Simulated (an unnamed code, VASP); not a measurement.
## HfSiO4: VASP beside the unnamed code

```
Si Hf O
1.0
     3.28569    0.00000    0.00000
     0.00000    3.28569    0.00000
     0.00000    0.00000    5.70049
Si Hf O
1 1 4
Cartesian
  1.6428 1.6428 2.8502
  0.0000 0.0000 0.0000
  1.6428 0.0000 3.5460
  0.0000 1.6428 4.6951
  0.0000 1.6428 2.1545
  1.6428 0.0000 1.0054
```

Alike in both runs: task single point; functional PBE0; k mesh 4 × 4 × 4; no spin polarisation.

|  | VASP | unnamed code |
| --- | --- | --- |
| version | VASP 6.6.1 | unnamed code |
| potentials or method | VASP PAW PBE potentials, release 64 (Si, Hf_pv, O) | plane waves, PAW |
| plane-wave cutoff (eV) | 520 | 420 |
| occupations | gaussian, width 0.01 eV | fixed |
| valence electrons in the cell | 38 | 54 |

The unnamed code gave:

| Property | Result |
| --- | --- |
| gap on the k mesh at the Fermi level (eV) | 4.96 |
| pressure (GPa) | -0.4 |
| traceless stress, the component that is largest in VASP (GPa) | -0.27 |
| rms of the force components (eV/Å) | 0.020 |

Task: What did VASP give for the same quantities?

Result: gap on the k mesh at the Fermi level (eV): 4.98; pressure (GPa): -2.6; traceless stress, the component that is largest in VASP (GPa): -0.36; rms of the force components (eV/Å): 0.080.

Atom by atom the forces differ by 0.086 eV/Å (rms over components). VASP's potentials hold 38 valence electrons a cell and the unnamed code's 54, so a difference there can come from the potentials and not from the codes. The unnamed code's warnings: stress exchange threshold loose, stress scf threshold loose.

The k mesh is coarse, so the values compare programs but aren't converged. Neither program's run includes spin-orbit coupling.

How long it took:

- unnamed code: 30 s of wall time on 1 NVIDIA H100 GPU, with 2 threads of an AMD EPYC 7R13 (Zen 3).

Each run was timed once on a host shared with other jobs, which can slow it. A time includes anything else that the run computed. The unnamed code was a development build.
